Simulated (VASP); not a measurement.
Input of a VASP 6.6.1 run:

The input INCAR:

```
PREC = Accurate ; ENCUT = 500
EDIFF = 1E-8 ; ISMEAR = -1
SIGMA = 0.1 ; LREAL = False
LASPH = True ; NELM = 120
ALGO = Normal ; ISIF = 2
LWAVE = False ; LCHARG = False
GGA = CA ; NBANDS = 11
IBRION = 8 ; NSW = 1
GGA_COMPAT = False
```

The input KPOINTS:

```
regular mesh
0
Gamma
  8 8 8
```

Contents of POSCAR:

```
Si
1.0
    0.0000000000      2.6861484289      2.6861484289
    2.6861484289      0.0000000000      2.6861484289
    2.6861484289      2.6861484289      0.0000000000
Si
2
Direct
    0.7500000000      0.7500000000      0.7500000000
    0.5000000000      0.5000000000      0.5000000000
```

Potentials or basis: VASP PAW LDA potentials, release 64 (Si).

Command:

```sh
$ cat potpaw_LDA.64/Si/POTCAR > POTCAR
$ mpirun -np 1 vasp_std > vasp.out
```

Question: Predict the highest phonon frequency at Γ.

Answer: 516 cm⁻¹.

Phonon frequencies in cm⁻¹ (negative: imaginary):
| q point | frequencies |
| --- | --- |
| (0.000, 0.000, 0.000) | 0 0 0 516 516 516 |

Caveat: the cell stands under pressure or tension, which shifts response properties.

Timing: the LDA phonon run behind this needed 77 s on one MPI rank of Intel Xeon (Emerald Rapids). The host was shared with other jobs.
